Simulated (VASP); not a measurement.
InSi7O15 (a cell with a defect): single point with PBE

InSi7O15 (a cell with a defect):

```
CELL_PARAMETERS angstrom
0.00000 5.08139 7.09441
5.08139 0.00000 7.09441
5.08139 5.08139 0.00000
ATOMIC_POSITIONS crystal
Si 0.26052 0.22774 0.44526
Si 0.73891 0.73686 0.93643
Si 0.95547 0.69888 0.21894
Si 0.58794 0.14191 0.59994
Si 0.41682 0.83369 0.33206
Si 0.96260 0.28939 0.89211
Si 0.00970 0.98796 0.31339
In 0.61359 0.42019 0.68854
O 0.13444 0.20264 0.68120
O 0.52907 0.77366 0.10165
O 0.95702 0.85432 0.27229
O 0.46038 0.21033 0.43391
O 0.84403 0.78390 0.03867
O 0.21295 0.82793 0.42079
O 0.75407 0.31865 0.91326
O 0.06468 0.11537 0.09434
O 0.58943 0.67086 0.47936
O 0.33178 0.06921 0.31717
O 0.91565 0.50478 0.89102
O 0.45570 0.30717 0.74847
O 0.79788 0.14268 0.46751
O 0.09521 0.46178 0.31485
O 0.68019 0.90066 0.71879
```

* Program: VASP 6.6.1
* Task: single point
* Functional: PBE
* Potentials or basis: VASP PAW PBE potentials, release 64 (Si, In_d, O)
* Cutoff: 520 eV
* k mesh: 1 × 1 × 1
* Occupations: fermi-dirac, width 0.01 eV
* Spin: no spin polarisation
* Dipole correction: no
* Charge: 1
* Further INCAR settings: ALGO = Normal; EDIFF = 1e-06; NBANDS = 82; NELECT = 130.0

- Largest force: 0.084 eV/Å

Forces in eV/Å, atoms in the order of the input:
```
Si  -0.008 -0.064  0.013
Si  -0.021  0.002  0.037
Si   0.016  0.002  0.009
Si  -0.068 -0.018 -0.010
Si   0.002 -0.054 -0.003
Si  -0.024  0.059  0.055
Si  -0.020 -0.010 -0.038
In   0.006  0.004  0.006
O    0.020 -0.005 -0.003
O    0.012  0.008 -0.007
O    0.026  0.016  0.043
O    0.008  0.014  0.006
O   -0.023 -0.044 -0.036
O   -0.002  0.022  0.000
O    0.016 -0.007 -0.035
O   -0.003 -0.018  0.004
O   -0.007  0.038  0.026
O   -0.012  0.014 -0.015
O   -0.007  0.003 -0.016
O    0.069 -0.008 -0.032
O    0.020  0.000 -0.004
O   -0.012  0.055 -0.016
O    0.012 -0.010  0.015
```

Levels at points of the mesh, in eV from the Fermi level:
| k point | band 61 | band 62 | band 63 | band 64 | band 65 | band 66 | band 67 | band 68 | band 69 | band 70 |
| --- | --- | --- | --- | --- | --- | --- | --- | --- | --- | --- |
| (0.00, 0.00, 0.00) | -0.89 | -0.74 | -0.52 | -0.41 | -0.27 | 3.24 | 4.66 | 5.38 | 6.12 | 7.02 |

Wall time 110 s on 1 thread of Intel Xeon 8481C, on a shared host, peak memory 0.55 GiB.

Caveat: the k points lie up to 0.98 Å⁻¹ apart, too coarse for converged energies, forces and pressures; the cell carries a net charge on a neutralising background, which shifts energy and pressure; the cell is charged against a uniform background, so pressure and absolute levels hang on convention; spin-orbit coupling is left out, which moves the levels of the heavy elements.
